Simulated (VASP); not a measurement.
# Sb in VASP: further runs

Runs on Sb. Level: LDA. Tasks: electric field gradients.

Program: VASP 6.6.1. These are calculated values, not measurements. Logs are shortened: lines on timing, memory, paths and dates and some standing lists are left out, and cuts for length are marked.

### Step 1. The cell of the first run

Symmetry: R-3m, No. 166, trigonal system. Conventional cell: a = 4.301 Å, b = 4.301 Å, c = 11.007 Å, α = 90.00°, β = 90.00°, γ = 120.00°. Within 3.8 Å of Sb (site symmetry 3m) lie 6 Sb at 2.89 to 3.31 Å.

### Step 2. Electric field gradients, LDA (zz strain of -2 %)

File INCAR:

```
PREC = Accurate
ENCUT = 400
EDIFF = 1E-8
ISMEAR = -1
SIGMA = 0.03
LREAL = F
LASPH = T
NELM = 120
ALGO = Normal
ISIF = 2
LWAVE = F
LCHARG = F
GGA = CA
LEFG = T
NBANDS = 22
GGA_COMPAT = F
```

File KPOINTS:

```
Automatic mesh
0
Gamma
  12 12 12
```

File POSCAR:

```
Sb
1.0
    2.1506003320      1.2416496806      3.6691200000
   -2.1506003320      1.2416496806      3.6691200000
    0.0000000000     -2.4832993611      3.6691200000
Sb
2
Direct
    0.2336400000      0.2336400000      0.2336400000
    0.7663600000      0.7663600000      0.7663600000
```

Potentials or basis: VASP PAW LDA potentials, release 64 (Sb_d_GW).

Command:

```sh
$ cat potpaw_LDA.64/Sb_d_GW/POTCAR > POTCAR
$ mpirun -np 1 vasp_std > vasp.out
```

OUTCAR:

```text
PREC = Accurate
   ENCUT = 400
   EDIFF = 1E-8
   ISMEAR = -1
   LREAL = F
   LASPH = T
   NELM = 120
   ISIF = 2
   GGA = CA

 ion  position               nearest neighbor table
   1  0.234  0.234  0.234-   2 2.89   2 2.89   2 2.89   2 3.31   2 3.31   2 3.31
   2  0.766  0.766  0.766-   1 2.89   1 2.89   1 2.89   1 3.31   1 3.31   1 3.31

  LATTYP: Found a trigonal (rhomboedric) cell.
 ALAT       =     4.4304872522
 COS(alpha) =     0.5287553529

  Lattice vectors:

 A1 = (   2.1506003320,   1.2416496806,   3.6691200000)
 A2 = (  -2.1506003320,   1.2416496806,   3.6691200000)
 A3 = (   0.0000000000,  -2.4832993611,   3.6691200000)

Analysis of symmetry for initial positions (statically):
=====================================================================
 Subroutine PRICEL returns:
 Original cell was already a primitive cell.

 Routine SETGRP: Setting up the symmetry group for a
 trigonal (rhombohedral) supercell.

 Subroutine GETGRP returns: Found 12 space group operations
 (whereof 12 operations were pure point group operations)
 out of a pool of 12 trial point group operations.

The static configuration has the point symmetry D_3d.

Analysis of symmetry for dynamics (positions and initial velocities):
=====================================================================
 Subroutine PRICEL returns:
 Original cell was already a primitive cell.

 Routine SETGRP: Setting up the symmetry group for a
 trigonal (rhombohedral) supercell.

 Subroutine GETGRP returns: Found 12 space group operations
 (whereof 12 operations were pure point group operations)
 out of a pool of 12 trial point group operations.

The dynamic configuration has the point symmetry D_3d.

 Subroutine INISYM returns: Found 12 space group operations
 (whereof 12 operations are pure point group operations),
 and found     1 'primitive' translations

----------------------------------------------------------------------------------------

                                     Primitive cell

  volume of cell :      58.7857

  direct lattice vectors                    reciprocal lattice vectors
     2.150600332  1.241649681  3.669120000     0.232493222  0.134230024  0.090848305
[... 121 lines left out ...]
 NGX is ok and might be reduce to    30

 number of electron      29.9999992 magnetization

 Free energy of the ion-electron system (eV)
  ---------------------------------------------------
  ext. energy  EPLUGINS =         0.00000000
  ---------------------------------------------------
  free energy    TOTEN  =        -9.63754542 eV

  energy without entropy =       -9.63727821  energy(sigma->0) =       -9.63741181

 E-fermi :   5.3664     XC(G=0): -10.2794

 val. band max:        5.2444660883   @ k =   0.4167   0.0833   0.0833
 cond. band min:       5.3721963285   @ k =  -0.4167   0.5000   0.4167
 fundamental gap:      0.1277302402
 Fermi energy:         5.3664482405

 k-point     1 :       0.0000    0.0000    0.0000
  band No.  band energies     occupation
      1     -23.9545      2.00000
      2     -23.9545      2.00000
      3     -23.8560      2.00000
      4     -23.8560      2.00000
      5     -23.8281      2.00000
      6     -23.7305      2.00000
[... 589 lines left out ...]
     21      13.2400      0.00000
     22      15.9646      0.00000

 [... further k-points ...]

------------------------ aborting loop because EDIFF is reached ----------------------------------------

  FORCE on cell =-STRESS in cart. coord.  units (eV):
  Direction    XX          YY          ZZ          XY          YZ          ZX
  --------------------------------------------------------------------------------------
  -------------------------------------------------------------------------------------
  Total       -0.0456770     -0.0456770      0.0368255      0.0000000      0.0000000      0.0000000
  in kB       -1.2449054     -1.2449054      1.0036603      0.0000000      0.0000000      0.0000000
  external PRESSURE =      -0.4953835 kB  Pullay stress =       0.0000000 kB

 VOLUME and BASIS-vectors are now :
 -----------------------------------------------------------------------------
  energy-cutoff  :      400.00
  volume of cell :       58.79
      direct lattice vectors                 reciprocal lattice vectors
     2.150600332  1.241649681  3.669120000     0.232493222  0.134230024  0.090848305
    -2.150600332  1.241649681  3.669120000    -0.232493222  0.134230024  0.090848305
     0.000000000 -2.483299361  3.669120000     0.000000000 -0.268460048  0.090848305

 POSITION                                       TOTAL-FORCE (eV/Angst)
 -----------------------------------------------------------------------------------
      0.00000      0.00000      2.57176         0.000000      0.000000      0.214627
      0.00000      0.00000      8.43560         0.000000     -0.000000     -0.214627
 -----------------------------------------------------------------------------------
    total drift:                               -0.000000      0.000000      0.000000

  FREE ENERGIE OF THE ION-ELECTRON SYSTEM (eV)
  ---------------------------------------------------
  free  energy   TOTEN  =        -9.6375454159 eV

  energy  without entropy=       -9.6372782098  energy(sigma->0) =       -9.63741181

 Electric field gradients (V/A^2)
---------------------------------------------------------------------
 ion       V_xx      V_yy      V_zz      V_xy      V_xz      V_yz
---------------------------------------------------------------------
   1      26.304    26.304   -52.609     0.000     0.000    -0.000
   2      26.304    26.304   -52.609     0.000    -0.000    -0.000
---------------------------------------------------------------------

 Electric field gradients after diagonalization (V/A^2)
 (convention: |V_zz| > |V_xx| > |V_yy|)
----------------------------------------------------------------------
 ion       V_xx      V_yy      V_zz     asymmetry (V_yy - V_xx)/ V_zz
----------------------------------------------------------------------
   1      26.304    26.304   -52.609       0.000
   2      26.304    26.304   -52.609       0.000
----------------------------------------------------------------------

           NMR quadrupolar parameters

 Cq : quadrupolar parameter    Cq=e*Q*V_zz/h
 eta: asymmetry parameters     (V_yy - V_xx)/ V_zz
 Q  : nuclear electric quadrupole moment in mb (millibarn)
----------------------------------------------------------------------
 ion       Cq(MHz)       eta       Q (mb)
----------------------------------------------------------------------
   1      -0.127       0.000       1.000
   2      -0.127       0.000       1.000
----------------------------------------------------------------------
```

stdout:

```text
POSCAR found type information on POSCAR Sb
 POSCAR found :  1 types and       2 ions
 scaLAPACK will be used
 LDA part: xc-table for (Slater(with rela. corr.)+CA(PZ))
 , standard interpolation
 POSCAR, INCAR and KPOINTS ok, starting setup
 FFT: planning ... GRIDC
 FFT: planning ... GRID_SOFT
 FFT: planning ... GRID
 WAVECAR not read
 entering main loop
ion   1

ion   2
```

It took 5.9 min on 1 thread of AMD EPYC 7R43 (Zen 3), shared host; peak memory 0.23 GiB.

Results:

```yaml
Free_energy: -9.6375 eV
Pressure: 0.0 GPa
Largest_force: 0.215 eV/Å
Band_gap_on_the_k_mesh: zero (bands 15 and 16 overlap by 0.27 eV)
Largest_electric_field_gradient_by_atom: Sb -52.6 V/Å²
```

Forces on the atoms (eV/Å):
```
Sb   0.000  0.000  0.215
Sb   0.000  0.000 -0.215
```

Stress tensor (GPa, compression positive):
```
-0.12  0.00  0.00
 0.00 -0.12  0.00
 0.00  0.00  0.10
```

Electric field gradients, principal values (V/Å²):
```tsv
atom	least	middle	greatest (by size)
1 Sb	26.304	26.304	-52.609
2 Sb	26.304	26.304	-52.609
```

Caveat: the cell differs from its parent crystal (zz strain of -2 %); without QUAD_EFG the Cq values of the log hold for a quadrupole moment of 1 mb, not for the nuclei; spin-orbit coupling is left out, which moves the levels of the heavy elements.

### Step 3. Electric field gradients, LDA

This run uses another cell than the first one, of 29.99 Å³/atom.

File INCAR:

```
SYSTEM = Sb
ALGO     = Normal         ! electronic algorithm
EDIFF    = 1E-8           ! SCF threshold, eV
ENCUT    = 400            ! plane-wave cutoff, eV
GGA      = CA             ! functional
GGA_COMPAT= .False.      
ISIF     = 2              ! what is computed and relaxed
ISMEAR   = -1             ! smearing method
LASPH    = .True.         ! aspherical terms in the spheres
LCHARG   = .False.        ! write CHGCAR
LEFG     = .True.       
LREAL    = .False.        ! projectors in reciprocal space
LWAVE    = .False.        ! write WAVECAR
NBANDS   = 22             ! bands
NELM     = 120            ! most SCF steps
PREC     = Accurate       ! precision mode
SIGMA    = 0.03           ! smearing width, eV
```

File KPOINTS:

```
k-points
0
Gamma
  12 12 12
  0 0 0
```

File POSCAR:

```
Sb
1.0
    2.1506003320      1.2416496806      3.7440000000
   -2.1506003320      1.2416496806      3.7440000000
    0.0000000000     -2.4832993611      3.7440000000
Sb
2
Direct
    0.2336400000      0.2336400000      0.2336400000
    0.7663600000      0.7663600000      0.7663600000
```

Potentials or basis: VASP PAW LDA potentials, release 64 (Sb_d_GW).

Command:

```sh
$ cat potpaw_LDA.64/Sb_d_GW/POTCAR > POTCAR
$ mpirun -np 1 vasp_std > vasp.out
```

OUTCAR:

```text
SYSTEM = Sb
   EDIFF = 1E-8
   ENCUT = 400
   GGA = CA
   ISIF = 2
   ISMEAR = -1
   LASPH = .True.
   LREAL = .False.
   NELM = 120
   PREC = Accurate

 ion  position               nearest neighbor table
   1  0.234  0.234  0.234-   2 2.90   2 2.90   2 2.90   2 3.34   2 3.34   2 3.34
   2  0.766  0.766  0.766-   1 2.90   1 2.90   1 2.90   1 3.34   1 3.34   1 3.34

  LATTYP: Found a trigonal (rhomboedric) cell.
 ALAT       =     4.4926953733
 COS(alpha) =     0.5417151843

  Lattice vectors:

 A1 = (   2.1506003320,   1.2416496806,   3.7440000000)
 A2 = (  -2.1506003320,   1.2416496806,   3.7440000000)
 A3 = (   0.0000000000,  -2.4832993611,   3.7440000000)

Analysis of symmetry for initial positions (statically):
=====================================================================
 Subroutine PRICEL returns:
 Original cell was already a primitive cell.

 Routine SETGRP: Setting up the symmetry group for a
 trigonal (rhombohedral) supercell.

 Subroutine GETGRP returns: Found 12 space group operations
 (whereof 12 operations were pure point group operations)
 out of a pool of 12 trial point group operations.

The static configuration has the point symmetry D_3d.

Analysis of symmetry for dynamics (positions and initial velocities):
=====================================================================
 Subroutine PRICEL returns:
 Original cell was already a primitive cell.

 Routine SETGRP: Setting up the symmetry group for a
 trigonal (rhombohedral) supercell.

 Subroutine GETGRP returns: Found 12 space group operations
 (whereof 12 operations were pure point group operations)
 out of a pool of 12 trial point group operations.

The dynamic configuration has the point symmetry D_3d.

 Subroutine INISYM returns: Found 12 space group operations
 (whereof 12 operations are pure point group operations),
 and found     1 'primitive' translations

----------------------------------------------------------------------------------------

                                     Primitive cell

  volume of cell :      59.9854

  direct lattice vectors                    reciprocal lattice vectors
     2.150600332  1.241649681  3.744000000     0.232493222  0.134230024  0.089031339
    -2.150600332  1.241649681  3.744000000    -0.232493222  0.134230024  0.089031339
     0.000000000 -2.483299361  3.744000000     0.000000000 -0.268460048  0.089031339

  length of vectors
     4.492695373  4.492695373  4.492695373     0.282838075  0.282838075  0.282838075

  position of ions in fractional coordinates (direct lattice)
     0.233640000  0.233640000  0.233640000
     0.766360000  0.766360000  0.766360000

  ion indices of the primitive-cell ions
   primitive index   ion index
                 1           1
                 2           2

----------------------------------------------------------------------------------------
[... 73 lines left out ...]
   NSW    =      0    number of steps for IOM
   IBRION =     -1    ionic relax: 0-MD 1-quasi-New 2-CG
   NFREE  =      0    steps in history (QN), initial steepest desc. (CG)
   ISIF   =      2    stress and relaxation
   ISYM   =      2    0-nonsym 1-usesym 2-fastsym
   POTIM  = 0.5000    time-step for ionic-motion
   TEBEG  =    0.0;   TEEND  =   0.0 temperature during run
   PSTRESS=    0.0 pullay stress
   NELECT =      30.0000    total number of electrons
   NUPDOWN=      -1.0000    fix difference up-down
   EMIN   =  10.00;   EMAX   =-10.00  energy-range for DOS
   EFERMI =   0.00;   METHOD = LEGACY
   ISMEAR =    -1;   SIGMA  =   0.03  broadening in eV -4-tet -1-fermi 0-gaus
   EFERMI_NEDOS =   21; number of points for ismear=-14 and -15
   IALGO  =     38    algorithm
   IMIX   =      4    mixing-type and parameters
     AMIX     =   0.40;   BMIX     =  1.00
     AMIX_MAG =   1.60;   BMIX_MAG =  1.00
  volume/ion in A,a.u.               =      29.99       202.40
  Fermi-wavevector in a.u.,A,eV,Ry     =   1.299471  2.455644 22.975140  1.688625
  Thomas-Fermi vector in A             =   2.430733
   LORBIT       =      0    0 simple, 1 ext, 2 COOP (PROOUT), +10 PAW based schemes
   GGA     = CA    functional components
   LHFCALC =     F    Hartree Fock is set to
   AEXX    =    0.0000 exact exchange contribution
   IVDW    =     0    specifies the selected vdW correction
   LEPSILON=     F    determine dielectric tensor
   LRPA    =     F    only Hartree local field effects (RPA)
 non-spin polarized calculation
  energy-cutoff  :      400.00
  volume of cell :       59.99
 maximum number of plane-waves:      1102
 NGX is ok and might be reduce to    30

 number of electron      29.9999994 magnetization

 Free energy of the ion-electron system (eV)
  ---------------------------------------------------
  ext. energy  EPLUGINS =         0.00000000
  ---------------------------------------------------
  free energy    TOTEN  =        -9.63528959 eV

  energy without entropy =       -9.63495018  energy(sigma->0) =       -9.63511989

 E-fermi :   5.2081     XC(G=0): -10.1845

 val. band max:        5.0823245237   @ k =   0.4167   0.3333   0.3333
 cond. band min:       5.2456340367   @ k =   0.4167   0.0833   0.0833
 fundamental gap:      0.1633095130
 Fermi energy:         5.2080982780

 k-point     1 :       0.0000    0.0000    0.0000
  band No.  band energies     occupation
      1     -24.1338      2.00000
      2     -24.1338      2.00000
      3     -24.0404      2.00000
      4     -24.0404      2.00000
      5     -24.0160      2.00000
      6     -23.9230      2.00000
[... 589 lines left out ...]
     21      13.0701      0.00000
     22      15.4412      0.00000

 [... further k-points ...]

------------------------ aborting loop because EDIFF is reached ----------------------------------------

  FORCE on cell =-STRESS in cart. coord.  units (eV):
  Direction    XX          YY          ZZ          XY          YZ          ZX
  --------------------------------------------------------------------------------------
  -------------------------------------------------------------------------------------
  Total       -0.3518574     -0.3518574     -0.5110545      0.0000000     -0.0000000      0.0000000
  in kB       -9.3979136     -9.3979136    -13.6499764      0.0000000     -0.0000000      0.0000000
  external PRESSURE =     -10.8152679 kB  Pullay stress =       0.0000000 kB

 VOLUME and BASIS-vectors are now :
 -----------------------------------------------------------------------------
  energy-cutoff  :      400.00
  volume of cell :       59.99
      direct lattice vectors                 reciprocal lattice vectors
     2.150600332  1.241649681  3.744000000     0.232493222  0.134230024  0.089031339
    -2.150600332  1.241649681  3.744000000    -0.232493222  0.134230024  0.089031339
     0.000000000 -2.483299361  3.744000000     0.000000000 -0.268460048  0.089031339

 POSITION                                       TOTAL-FORCE (eV/Angst)
 -----------------------------------------------------------------------------------
      0.00000      0.00000      2.62424         0.000000      0.000000      0.081400
      0.00000      0.00000      8.60776         0.000000     -0.000000     -0.081400
 -----------------------------------------------------------------------------------
    total drift:                               -0.000000      0.000000      0.000000

  FREE ENERGIE OF THE ION-ELECTRON SYSTEM (eV)
  ---------------------------------------------------
  free  energy   TOTEN  =        -9.6352895861 eV

  energy  without entropy=       -9.6349501846  energy(sigma->0) =       -9.63511989

 Electric field gradients (V/A^2)
---------------------------------------------------------------------
 ion       V_xx      V_yy      V_zz      V_xy      V_xz      V_yz
---------------------------------------------------------------------
   1      22.978    22.978   -45.957    -0.000    -0.000    -0.000
   2      22.978    22.978   -45.957    -0.000    -0.000    -0.000
---------------------------------------------------------------------

 Electric field gradients after diagonalization (V/A^2)
 (convention: |V_zz| > |V_xx| > |V_yy|)
----------------------------------------------------------------------
 ion       V_xx      V_yy      V_zz     asymmetry (V_yy - V_xx)/ V_zz
----------------------------------------------------------------------
   1      22.978    22.978   -45.957       0.000
   2      22.978    22.978   -45.957       0.000
----------------------------------------------------------------------

           NMR quadrupolar parameters

 Cq : quadrupolar parameter    Cq=e*Q*V_zz/h
 eta: asymmetry parameters     (V_yy - V_xx)/ V_zz
 Q  : nuclear electric quadrupole moment in mb (millibarn)
----------------------------------------------------------------------
 ion       Cq(MHz)       eta       Q (mb)
----------------------------------------------------------------------
   1      -0.111       0.000       1.000
   2      -0.111       0.000       1.000
----------------------------------------------------------------------
```

Wall time 3.2 min (1 thread of Intel Xeon Platinum 8488C (Sapphire Rapids), shared host); peak memory 0.28 GiB.

Results:

| Item | Value |
| --- | --- |
| Free energy | -9.6353 eV |
| Pressure | -1.1 GPa |
| Largest force | 0.081 eV/Å |
| Band gap on the k mesh | zero (bands 15 and 16 overlap by 0.27 eV) |
| Largest electric field gradient by atom | Sb -46.0 V/Å² |

Forces on the atoms (eV/Å):
```
Sb   0.000  0.000  0.081
Sb   0.000  0.000 -0.081
```

Stress tensor (GPa, compression positive):
```
-0.94  0.00  0.00
 0.00 -0.94  0.00
 0.00  0.00 -1.36
```

Electric field gradients, principal values (V/Å²):
```
atom   least  middle  greatest (by size)
1 Sb  22.978  22.978             -45.957
2 Sb  22.978  22.978             -45.957
```

Caveat: without QUAD_EFG the Cq values of the log hold for a quadrupole moment of 1 mb, not for the nuclei; spin-orbit coupling is left out, which moves the levels of the heavy elements.

[end of part 1 of 2]

The gap in the log of VASP goes by the Fermi energy; the results here count the filled bands.